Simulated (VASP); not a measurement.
Wanted: the native input for a VASP 6.6.1 run.

- Task: single point
- Functional: r2SCAN
- Potentials or basis: VASP PAW PBE potentials, release 64 (Pd, O, S)
- Cutoff: 580 eV
- k mesh: 2 × 2 × 1
- Occupations: gaussian, width 0.01 eV
- Spin: no spin polarisation
- Dipole correction: yes
- Further INCAR settings: ALGO = Normal; EDIFF = 1e-06; NBANDS = 18

PdSO, a slab with vacuum:

```
CELL_PARAMETERS angstrom
3.28952 0.00000 0.00000
-1.64476 2.84881 0.00000
0.00000 0.00000 29.16413
ATOMIC_POSITIONS crystal
Pd 0.00000 0.00000 0.31204
O 0.33333 0.66667 0.34501
S 0.66667 0.33333 0.26874
```

These files were run (other wordings do the same):

POSCAR

```
PdSO
1.0
    3.2895207330      0.0000000000      0.0000000000
   -1.6447603665      2.8488085211      0.0000000000
    0.0000000000      0.0000000000     29.1641312776
Pd O S
1 1 1
Direct
    0.0000000000      0.0000000000      0.3120426391
    0.3333333333      0.6666666667      0.3450121714
    0.6666666667      0.3333333333      0.2687399523
```

INCAR.step1

```
PREC = Accurate ; ENCUT = 580
ISMEAR = 0 ; SIGMA = 0.01
LREAL = False ; LASPH = True
NELM = 120 ; LDIPOL = True
IDIPOL = 3 ; DIPOL = 0.5 0.5 0.309
NBANDS = 18 ; GGA = PE
ALGO = Normal ; EDIFF = 1E-5
LWAVE = True ; LCHARG = False
GGA_COMPAT = False ; NELMDL = -8
```

INCAR.step2

```
PREC = Accurate ; ENCUT = 580
EDIFF = 1E-6 ; ISMEAR = 0
SIGMA = 0.01 ; LREAL = False
LASPH = True ; NELM = 120
ALGO = Normal ; ISIF = 2
LWAVE = False ; LCHARG = False
LDIPOL = True ; IDIPOL = 3
DIPOL = 0.5 0.5 0.309 ; METAGGA = R2SCAN
LMIXTAU = True ; NBANDS = 18
ISTART = 1 ; GGA_COMPAT = False
```

KPOINTS

```
regular mesh
0
Gamma
  2 2 1
```

Potentials or basis: VASP PAW PBE potentials, release 64 (Pd, O, S).

The run is started by

```sh
$ cat potpaw_PBE.64/Pd/POTCAR potpaw_PBE.64/O/POTCAR potpaw_PBE.64/S/POTCAR > POTCAR
$ cp INCAR.step1 INCAR
$ mpirun -np 1 vasp_std > vasp.out
$ cp INCAR.step2 INCAR
$ mpirun -np 1 vasp_std > vasp.out
```

Results of the run:

```json
{"Largest force": "0.863 eV/Å", "Band gap on the k mesh": "2.40 eV (least direct gap 3.05 eV)"}
```

Caveat: the k points lie up to 1.10 Å⁻¹ apart; the PAW data sets were made with another functional, which shifts forces and pressure a little.

It took 3 min on 1 thread of Intel Xeon 8481C, with other jobs on the host, peak memory 0.48 GiB.
